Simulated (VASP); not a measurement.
LuAlN2:

```
Al Lu N
1.0
     1.57002    0.90645    5.06199
    -1.57002    0.90645    5.06199
     0.00000   -1.81290    5.06199
Al Lu N
1 1 2
Direct
  0.00000 0.00000 0.00000
  0.50000 0.50000 0.50000
  0.25952 0.25952 0.25952
  0.74048 0.74048 0.74048
```

Base run:

| Property | Result |
| --- | --- |
| Program | VASP 6.6.1 |
| Functional | LDA |
| Potentials or basis | VASP PAW PBE potentials, release 64 (Al, Lu, N) |
| Cutoff | 600 eV |
| k mesh | 6 × 6 × 6 |
| Occupations | gaussian, width 0.01 eV |
| Spin | no spin polarisation |

Its results: band gap on the k mesh 0.47 eV (least direct gap 2.00 eV); pressure -6.3 GPa; largest force 0.110 eV/Å.

Q: The run is repeated on the same cell with these changes: functional from LDA to PBEsol; occupations from gaussian, width 0.01 eV to methfessel-paxton, width 0.001 eV. What comes out?

A: Band gap on the k mesh 0.50 eV (least direct gap 2.03 eV); pressure -1.3 GPa; largest force 0.036 eV/Å.

Caveats: semilocal functionals underestimate gaps, and a narrow one can read as zero; the PAW data sets were made with another functional, which shifts forces and pressure a little; spin-orbit coupling is left out, which moves the levels of the heavy elements; the cell stands under tension (at least some runs).

A k mesh can miss the band edges.

Wall time of the runs with 4 atoms in the input: PBEsol single point, 2.2 min on one MPI rank of Intel Xeon 8481C; LDA single point, 2.4 min on one MPI rank of Intel Xeon (Emerald Rapids). Launch command: `mpirun -np 1 vasp_std > vasp.out`. The times give a sense of scale, and aren't a controlled comparison. The hosts were shared with other jobs.
